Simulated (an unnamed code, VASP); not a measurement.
## Two plane-wave programs on Ga

File POSCAR:

```
Ga
1.0
   -1.3618800000      1.3618800000      2.2290000000
    1.3618800000     -1.3618800000      2.2290000000
    1.3618800000      1.3618800000     -2.2290000000
Ga
1
Direct
    0.0000000000      0.0000000000      0.0000000000
```

Contents of INCAR.step1:

```
  ALGO = Normal
  EDIFF = 1E-4
  ENCUT = 520
  GGA = PE
  ISMEAR = 0
  LASPH = True
  LCHARG = False
  LREAL = False
  LWAVE = True
  NBANDS = 12
  NELM = 100
  PREC = Accurate
  SIGMA = 0.15
```

Contents of INCAR.step2:

```
  ALGO = Normal
  EDIFF = 1E-7
  ENCUT = 520
  ISIF = 2
  ISMEAR = 0
  ISTART = 1
  LASPH = True
  LCHARG = False
  LMIXTAU = True
  LREAL = False
  LWAVE = False
  METAGGA = R2SCAN
  NBANDS = 12
  NELM = 100
  PREC = Accurate
  SIGMA = 0.15
```

KPOINTS

```
k-points
0
Gamma
  24 24 24
```

Input for the unnamed code:

```yaml
crystal:
  lattice:
    - [-1.36188, 1.36188, 2.229]
    - [1.36188, -1.36188, 2.229]
    - [1.36188, 1.36188, -2.229]
  atoms:
    - { symbol: Ga, position: [0.0, 0.0, 0.0] }
basis:
  ecutwfc: 500
kpoints:
  mp_grid: { grid: [24, 24, 24] }
hamiltonian:
  xc: r2scan
scf:
  occupations: { method: gaussian, width: 0.15 }
output:
  forces: true
  stress: true
  eigenvalues: true
```

Change from the starting cell: strain -0.030 along x and y, +0.000 along z, atoms carried along.

Alike in both runs: task single point; functional r2SCAN; k mesh 24 × 24 × 24; occupations gaussian, width 0.15 eV; no spin polarisation.

|  | VASP | unnamed code |
| --- | --- | --- |
| version | VASP 6.6.1 | unnamed code |
| potentials or method | VASP PAW PBE potentials, release 64 (Ga_d) | scalar-relativistic, plane waves, PAW |
| plane-wave cutoff (eV) | 520 | 500 |
| valence electrons in the cell | 13 | 13 |

|  | VASP | unnamed code | unnamed code less VASP |
| --- | --- | --- | --- |
| gap on the k mesh at the Fermi level (eV) | none | none | - |
| pressure (GPa) | 5.5 | 5.4 | -0.10 |
| traceless stress, the component that is largest in VASP (GPa) | -0.62 | -0.58 | +0.041 |

VASP's potentials were made for PBE, not for r2SCAN. A gap of «none» marks a metal or a gap that the smearing closes.

Run times:

- unnamed code: 28 s of wall time on 1 thread of an Arm Neoverse V1, started by `dft run input.yaml --threads 1 --pin off --max-ram 2560MiB --backend cpu --events-out ev --progress --plain --runs-dir out`.

Each run was timed once on a host shared with other jobs, which can slow it. A time includes anything else that the run computed. The unnamed code was a development build. These times show the scale of the cost.
